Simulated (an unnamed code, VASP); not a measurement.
One calculation of MnAl3, two programs

```xyz
4
Lattice="0.0000 3.0078 3.0078 3.0078 0.0000 3.0078 3.0078 3.0078 0.0000" Properties=species:S:1:pos:R:3 pbc="T T T"
Al    1.5039    1.5039    1.5039
Al    4.5117    4.5117    4.5117
Al    3.0078    3.0078    3.0078
Mn    0.0000    0.0000    0.0000
```

Alike in both runs: task single point; functional PBEsol; k mesh 12 × 12 × 12; occupations gaussian, width 0.1 eV; non-collinear spin, spin-orbit coupling.

```csv
,VASP,unnamed code
version,VASP 6.6.1,unnamed code
potentials or method,"VASP PAW PBE potentials, release 64 (Al, Mn_pv)","plane waves, PAW"
plane-wave cutoff (eV),520,420
valence electrons in the cell,22,24
```

```csv
,VASP,unnamed code,unnamed code less VASP
pressure (GPa),0.1,0.0,-0.12
net moment per atom (μB),0.34,0.34,0.000
```

VASP's potentials were made for PBE, not for PBEsol. VASP's potentials hold 22 valence electrons a cell and the unnamed code's 24, so a difference there can come from the potentials and not from the codes.

Time and hardware:

|  | VASP | unnamed code |
| --- | --- | --- |
| wall time | not given | 159 s |
| run on | 1 core | 1 thread |
| processor | virtual AMD Turin | Arm Neoverse V2 |
| launch command | `mpirun -np 1 vasp_ncl > vasp.out` | `dft run input.yaml --threads 1 --pin off --max-ram 2560MiB --backend cpu --events-out ev --progress --plain --runs-dir out` |

Each time is that of a single run on a shared host, so it is rough. A time includes anything else that the run computed. The unnamed code was a development build.
